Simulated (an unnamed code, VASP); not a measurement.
# In4PtSe: VASP beside the unnamed code

```xyz
6
Lattice="4.7296 0.0000 0.0000 0.0000 4.7296 0.0000 0.0000 0.0000 7.1358" Properties=species:S:1:pos:R:3 pbc="T T T"
In    0.0000    2.3648    5.5660
In    2.3648    0.0000    5.5660
In    0.0000    2.3648    1.5698
In    2.3648    0.0000    1.5698
Pt    0.0000    0.0000    0.0000
Se    2.3648    2.3648    3.5679
```

Alike in both runs: functional PBE; k mesh 8 × 8 × 6; occupations gaussian, width 0.1 eV; no spin polarisation.

The unnamed code relaxed the structure, and its values are those at the end. VASP's run is a single point on that final structure, the one shown.

|  | VASP | unnamed code |
| --- | --- | --- |
| version | VASP 6.6.1 | unnamed code |
| potentials or method | VASP PAW PBE potentials, release 64 (In_d, Pt, Se) | scalar-relativistic, plane waves, PAW |
| plane-wave cutoff (eV) | 500 | 420 |
| valence electrons in the cell | 68 | 86 |

|  | VASP | unnamed code | unnamed code less VASP |
| --- | --- | --- | --- |
| gap on the k mesh at the Fermi level (eV) | none | none | - |
| pressure (GPa) | 0.0 | 0.0 | +0.01 |

A gap of «none» marks a metal or a gap that the smearing closes. With one functional, cell and mesh, what is left measures potentials, basis and numerics. VASP's potentials hold 68 valence electrons a cell and the unnamed code's 86, so a difference there can come from the potentials and not from the codes.

Spin-orbit coupling is off throughout.

Run times:

|  | VASP | unnamed code |
| --- | --- | --- |
| wall time | not given | 21 s |
| run on | 1 core | 3 threads |
| processor | virtual AMD Turin | Intel Xeon Platinum 8259CL (Skylake/Cascade Lake) |
| launch command | `mpirun -np 1 vasp_std > vasp.out` | `dft run input.yaml --threads 3 --pin off --max-ram 7680MiB --backend cpu --events-out ev --progress --plain --runs-dir out` |

Each time is that of a single run on a host shared with other jobs, which can slow it. The unnamed code's time covers its whole relaxation, of 2 steps. The unnamed code was a development build.
